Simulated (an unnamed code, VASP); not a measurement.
# Zn2SnN2: VASP beside the unnamed code

Contents of INCAR:

```
  PREC = Accurate
  ENCUT = 600
  EDIFF = 1E-7
  ISMEAR = 0
  SIGMA = 0.1
  LREAL = False
  LASPH = True
  NELM = 80
  ALGO = Normal
  ISIF = 3
  LWAVE = False
  LCHARG = False
  GGA = PE
  IBRION = 2
  NSW = 100
  EDIFFG = -0.01
```

The input KPOINTS:

```
Automatic mesh
0
Gamma
  12 12 6
```

The input POSCAR:

```
Zn2SnN2
1.0
    3.2450626569      0.0000000000      0.0000000000
   -1.6225313284      2.8103066977      0.0000000000
    0.0000000000      0.0000000000      8.0510586263
Zn Sn N
2 1 2
Direct
    0.6666666667      0.3333333333      0.2951307632
    0.6666666667      0.3333333333      0.7048692368
    0.0000000000      0.0000000000      0.0000000000
    0.3333333333      0.6666666667      0.5811870799
    0.3333333333      0.6666666667      0.4188129201
```

Input for the unnamed code:

```yaml
crystal:
  lattice:
    - [3.2450626569, 0.0, 0.0]
    - [-1.6225313284, 2.8103066977, 0.0]
    - [0.0, 0.0, 8.0510586263]
  atoms:
    - { symbol: Zn, position: [0.6666666667, 0.3333333333, 0.2951307632] }
    - { symbol: Zn, position: [0.6666666667, 0.3333333333, 0.7048692368] }
    - { symbol: Sn, position: [0.0, 0.0, 0.0] }
    - { symbol: "N", position: [0.3333333333, 0.6666666667, 0.5811870799] }
    - { symbol: "N", position: [0.3333333333, 0.6666666667, 0.4188129201] }
basis:
  ecutwfc: 420
kpoints:
  mp_grid: { grid: [12, 12, 6] }
hamiltonian:
  xc: pbe
scf:
  occupations: { method: gaussian, width: 0.1 }
output:
  forces: true
  stress: true
  eigenvalues: true
  write_density: true
  write_potential: true
  elf: true
  volumetric_format: npy
relax:
  adjacent_minimum: "off"
  f_tol: 0.01
  max_steps: 80
  cell: { stress_tol: 0.05 }
```

Alike in both runs: task relaxation of cell and atoms; functional PBE; k mesh 12 × 12 × 6; occupations gaussian, width 0.1 eV; no spin polarisation.

```csv
,VASP,unnamed code
version,VASP 6.6.1,unnamed code
potentials or method,"VASP PAW PBE potentials, release 64 (Zn, Sn_d, N), cutoff 600 eV","scalar-relativistic, plane waves, PAW"
valence electrons in the cell,48,48
```

|  | VASP | unnamed code | unnamed code less VASP |
| --- | --- | --- | --- |
| gap on the k mesh at the Fermi level, each at its own relaxed structure (eV) | none | none | - |
| relaxed volume (Å³/atom) | 14.70 | 14.68 | -0.020 |
| relaxed cell length with the largest relative difference (Å) | 3.264 | 3.262 | -0.0021 |

A gap of «none» marks a metal or a gap that the smearing closes.

Run times:

- unnamed code: 125 s of wall time on 1 thread of an Intel Xeon Platinum 8259CL (Skylake/Cascade Lake), started by `dft run input.yaml --threads 1 --pin off --max-ram 2560MiB --backend cpu --events-out ev --progress --plain --runs-dir out`.

Each run was timed once on a host shared with other jobs, which can slow it. The unnamed code's time covers its whole relaxation, of 8 steps. The unnamed code was a development build.
